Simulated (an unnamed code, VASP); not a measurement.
## CdS in VASP and in the unnamed code

POSCAR

```
CdS
1.0
    4.1741825350      0.0000000000      0.0000000000
   -2.0870912675      3.6149481154      0.0000000000
    0.0000000000      0.0000000000      5.6856871846
Cd S
1 1
Direct
    0.0000000000      0.0000000000      0.4426919200
    0.6666666667      0.3333333333      0.4343080800
```

INCAR.step1

```
PREC = Accurate
ENCUT = 470
EDIFF = 1E-5
ISMEAR = -1
SIGMA = 0.05
LREAL = F
LASPH = T
NELM = 120
ALGO = Normal
ISIF = 2
LWAVE = T
GGA = PE
NBANDS = 20
GGA_COMPAT = F
```

Contents of INCAR.step2:

```
PREC = Accurate
ENCUT = 470
EDIFF = 1E-6
ISMEAR = -1
SIGMA = 0.05
LREAL = F
LASPH = T
NELM = 120
ALGO = Normal
ISIF = 2
LWAVE = F
LCHARG = T
GGA = PE
LHFCALC = T
HFSCREEN = 0.2079
PRECFOCK = Normal
LELF = T
LVHAR = T
ISTART = 1
NBANDS = 20
GGA_COMPAT = F
```

KPOINTS

```
regular mesh
0
Gamma
  4 4 4
```

Contents of input:

```
crystal:
  lattice:
    - [4.174182535, 0.0, 0.0]
    - [-2.0870912675, 3.6149481154, 0.0]
    - [0.0, 0.0, 5.6856871846]
  atoms:
    - { symbol: Cd, position: [0.0, 0.0, 0.44269192] }
    - { symbol: S, position: [0.6666666667, 0.3333333333, 0.43430808] }
hamiltonian:
  xc: hse06
  pseudopotentials: { kind: paw }
kpoints:
  mp_grid: { grid: [4, 4, 4] }
scf:
  occupations: { method: fermi_dirac, width: 0.05 }
output:
  forces: true
  stress: true
  eigenvalues: true
```

Alike in both runs: task single point; functional HSE06; k mesh 4 × 4 × 4; occupations fermi-dirac, width 0.05 eV; no spin polarisation.

|  | VASP | unnamed code |
| --- | --- | --- |
| version | VASP 6.6.1 | unnamed code |
| potentials or method | VASP PAW PBE potentials, release 64 (Cd_sv_GW, S) | unnamed-code PAW |
| plane-wave cutoff (eV) | 470 | 420 |
| valence electrons in the cell | 26 | 26 |

|  | VASP | unnamed code | unnamed code less VASP |
| --- | --- | --- | --- |
| gap on the k mesh at the Fermi level (eV) | 2.60 | 2.60 | +0.004 |
| least direct gap on the mesh (eV) | 2.61 | 2.61 | +0.004 |

The k mesh is coarse, so the values compare programs but aren't converged.

Cost of the runs:

- unnamed code: 21 s of wall time on 1 NVIDIA H100 GPU, with 2 threads of an AMD EPYC 7R13 (Zen 3).

Each time is that of a single run on a host shared with other jobs, which can slow it. A run may also have computed things that aren't shown. The unnamed code was a development build.
